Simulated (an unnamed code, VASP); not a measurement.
## GeSe: VASP beside the unnamed code

The input INCAR:

```
SYSTEM = GeSe
PREC     = Accurate       ! precision mode
ENCUT    = 410            ! plane-wave cutoff, eV
EDIFF    = 1E-6           ! SCF threshold, eV
ISMEAR   = 0              ! smearing method
SIGMA    = 0.05           ! smearing width, eV
LREAL    = .FALSE.        ! projectors in reciprocal space
LASPH    = .TRUE.         ! aspherical terms in the spheres
NELM     = 120            ! most SCF steps
ALGO     = Normal         ! electronic algorithm
ISIF     = 2              ! what is computed and relaxed
LWAVE    = .FALSE.        ! write WAVECAR
LCHARG   = .TRUE.         ! write CHGCAR
LDIPOL   = .TRUE.       
IDIPOL   = 3            
DIPOL    = 0.5 0.5 0.395
GGA      = PE             ! functional
IVDW     = 12             ! dispersion correction
LELF     = .TRUE.         ! ELF
LVHAR    = .TRUE.       
LVACPOTAV= .TRUE.       
NBANDS   = 50             ! bands
GGA_COMPAT= .FALSE.      
NELMDL   = -8
```

Contents of KPOINTS:

```
Automatic mesh
0
G
  7 6 1
  0 0 0
```

File POSCAR:

```
GeSe
1.0
    3.9628572741      0.0000000000      0.0000000000
    0.0000000000      4.2334888656      0.0000000000
    0.0000000000      0.0000000000     22.7020379072
Ge Se
4 4
Direct
    0.7500000000      0.5989649146      0.2021365043
    0.2500000000      0.0989649146      0.3088757230
    1.3750000000      1.1989649146      0.4801300033
    0.8750000000      0.6989649146      0.5868692220
    0.2500000000      0.0174857244      0.1982200901
    0.7500000000      0.5174857244      0.3127921371
    0.8750000000      0.6174857244      0.4762135892
    1.3750000000      1.1174857244      0.5907856362
```

Input for the unnamed code:

```yaml
crystal:
  lattice:
    - [3.9628572741, 0.0, 0.0]
    - [0.0, 4.2334888656, 0.0]
    - [0.0, 0.0, 22.7020379072]
  atoms:
    - { symbol: Ge, position: [0.75, 0.5989649146, 0.2021365043] }
    - { symbol: Se, position: [0.25, 0.0174857244, 0.1982200901] }
    - { symbol: Se, position: [0.75, 0.5174857244, 0.3127921371] }
    - { symbol: Ge, position: [0.25, 0.0989649146, 0.308875723] }
    - { symbol: Ge, position: [1.375, 1.1989649146, 0.4801300033] }
    - { symbol: Se, position: [0.875, 0.6174857244, 0.4762135892] }
    - { symbol: Se, position: [1.375, 1.1174857244, 0.5907856362] }
    - { symbol: Ge, position: [0.875, 0.6989649146, 0.586869222] }
basis:
  ecutwfc: 420
kpoints:
  mp_grid: { grid: [7, 6, 1] }
hamiltonian:
  xc: pbe
  pseudopotentials: { kind: paw, paw: { folder: soft_1 } }
  dispersion: d3bj
scf:
  occupations: { method: gaussian, width: 0.05 }
output:
  forces: true
  eigenvalues: true
efield:
  axis: 3
  dipole_correction: true
  ramp_width: 0.04
```

Alike in both runs: task single point; functional PBE; dispersion D3(BJ); k mesh 7 × 6 × 1; occupations gaussian, width 0.05 eV; no spin polarisation.

```csv
,VASP,unnamed code
version,VASP 6.6.1,unnamed code
potentials or method,"VASP PAW PBE potentials, release 64 (Ge_d, Se)","scalar-relativistic, plane waves, PAW"
plane-wave cutoff (eV),410,420
valence electrons in the cell,80,120
```

VASP gave:

* gap on the k mesh at the Fermi level (eV): 1.14
* least direct gap on the mesh (eV): 1.41
* rms of the force components (eV/Å): 0.043

Q: Estimate the unnamed code's values.

A: gap on the k mesh at the Fermi level (eV): 1.14; least direct gap on the mesh (eV): 1.42; rms of the force components (eV/Å): 0.038.

VASP's potentials hold 80 valence electrons a cell and the unnamed code's 120, so a difference there can come from the potentials and not from the codes. The unnamed code's warnings: dispersion switch in reach.

Cost of the runs:

- unnamed code: 11 s of wall time on 2 threads of an AMD EPYC 9R45 (Zen 5), started by `dft run input.yaml --threads 2 --pin off --max-ram 6144MiB --backend cpu --events-out ev --progress --plain --runs-dir out`.

Each run was timed once on a shared host, so it is rough. A time includes anything else that the run computed. The unnamed code was a development build. These times show the scale of the cost.
